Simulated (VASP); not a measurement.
Set up this calculation in VASP 6.6.1, as the native input.

```
Task                   : relaxation of cell and atoms
Functional             : PBE
Potentials or basis    : VASP PAW PBE potentials, release 64 (Sm_3, Ta_pv, Cl), 4f in core
Cutoff                 : 500 eV
k mesh                 : 5 × 5 × 2
Occupations            : gaussian, width 0.2 eV
Spin                   : no spin polarisation
Dipole correction      : no
Further INCAR settings : ALGO = Normal; EDIFF = 1e-07; IBRION = 2; EDIFFG = -0.08; NSW = 36; ISIF = 3
```

The structure of SmTa3Cl2 lies in POSCAR:

```
SmTa3Cl2
1.0
    4.1904778000      0.0000000000      0.0000000000
   -2.0952389000      3.6290602300      0.0000000000
    0.0000000000      0.0000000000      9.1144165900
Sm Ta Cl
1 3 2
Direct
    0.0000000000      0.0000000000      0.0000000000
    0.3333333300      0.6666666700      0.5000000000
    0.0000000000      0.0000000000      0.6205756500
    0.0000000000      0.0000000000      0.3794243500
    0.6666666700      0.3333333300      0.0000000000
    0.3333333300      0.6666666700      0.0000000000
```

The cell was generated, and may not be a known phase.

The input as run:

INCAR

```
PREC = Accurate ; ENCUT = 500
EDIFF = 1E-7 ; ISMEAR = 0
SIGMA = 0.2 ; LREAL = False
LASPH = True ; NELM = 200
ALGO = Normal ; ISIF = 3
LWAVE = False ; LCHARG = False
GGA = PE ; IBRION = 2
NSW = 36 ; EDIFFG = -0.08
GGA_COMPAT = False ; NELMIN = 4
LMAXMIX = 6
```

KPOINTS

```
regular mesh
0
Gamma
  5 5 2
```

Potentials or basis: VASP PAW PBE potentials, release 64 (Sm_3, Ta_pv, Cl), 4f in core.

The run is started by

```console
$ cat potpaw_PBE.64/Sm_3/POTCAR potpaw_PBE.64/Ta_pv/POTCAR potpaw_PBE.64/Cl/POTCAR > POTCAR
$ mpirun -np 1 vasp_std > vasp.out
```

Results of the run:

The relaxed volume is 29.85 Å³/atom. The relaxed cell is a = 4.733 Å, b = 4.733 Å, c = 9.233 Å, α = 90.00°, β = 90.00°, γ = 120.00° and the space group after relaxing (to 0.1 Å) is P-6m2 (No. 187). The energy gained by relaxing is 819.7 meV/atom, the ionic steps are 7 and the pressure after relaxing is 0.0 GPa. The largest force after relaxing is 0.062 eV/Å and the band gap on the k mesh is zero (bands 29 and 30 overlap by 0.19 eV).

Caveat: the volume moved by over 15 % at a fixed basis, so the end points are rough; spin-orbit coupling is left out, which moves the levels of the heavy elements; the 4f electrons are frozen in the core, so they carry no moment and show no levels; the run has no spin polarisation; the relaxation stopped at a loose force limit of 0.08 eV/Å, so its end isn't a converged minimum.

Wall time 2.7 min on 1 thread of Intel(R) Xeon(R) Platinum 8559C (Emerald Rapids) (shared host), peak memory 0.29 GiB.
